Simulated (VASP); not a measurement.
Write the native input for VASP 6.6.1 that does the following.

```yaml
Task: single point
Functional: PBE
Potentials_or_basis: VASP PAW PBE potentials, release 64 (Ti_sv, O_h)
Cutoff: 1000 eV
k_mesh: 8 × 8 × 1
Occupations: gaussian, width 0.1 eV
Spin: no spin polarisation
Dipole_correction: yes
Further_INCAR_settings: ALGO = Normal; EDIFF = 1e-06; NBANDS = 35; NELMDL = -8
```

The structure of Ti4O lies in POSCAR:

```
Ti4O
1.0
    3.2553359278      0.0000000000      0.0000000000
    0.0000000000      3.2553359278      0.0000000000
    0.0000000000      0.0000000000     20.1793674396
Ti O
4 1
Direct
    0.5000000000      0.5000000000      0.1982222690
    0.0000000000      0.0000000000      0.2788822782
    0.5000000000      0.5000000000      0.3551865237
    0.0000000000      0.0000000000      0.4301109767
    0.0000000000      0.0000000000      0.5101747421
```

These files were run (other wordings do the same):

INCAR

```
SYSTEM = Ti4O
PREC = Accurate
ENCUT = 1000
EDIFF = 1E-6
ISMEAR = 0
SIGMA = 0.1
LREAL = .False.
LASPH = .True.
NELM = 120
ALGO = Normal
ISIF = 2
LWAVE = .False.
LCHARG = .True.
LDIPOL = .True.
IDIPOL = 3
DIPOL = 0.5 0.5 0.355
GGA = PE
LELF = .True.
LVHAR = .True.
LVACPOTAV = .True.
NBANDS = 35
GGA_COMPAT = .False.
NELMDL = -8
```

KPOINTS

```
Automatic mesh
0
Gamma
  8 8 1
  0 0 0
```

Potentials or basis: VASP PAW PBE potentials, release 64 (Ti_sv, O_h).

Launch:

```sh
$ cat potpaw_PBE.64/Ti_sv/POTCAR potpaw_PBE.64/O_h/POTCAR > POTCAR
$ mpirun -np 1 vasp_std > vasp.out
```

It gave:

| Quantity | Value |
| --- | --- |
| Largest force | 1.752 eV/Å |
| Band gap on the k mesh | zero (bands 27 and 28 overlap by 0.64 eV) |

It took 7.9 min on 1 thread of AMD EPYC 9R45 96-Core Processor (Zen 5), on a shared host, peak memory 0.68 GiB.
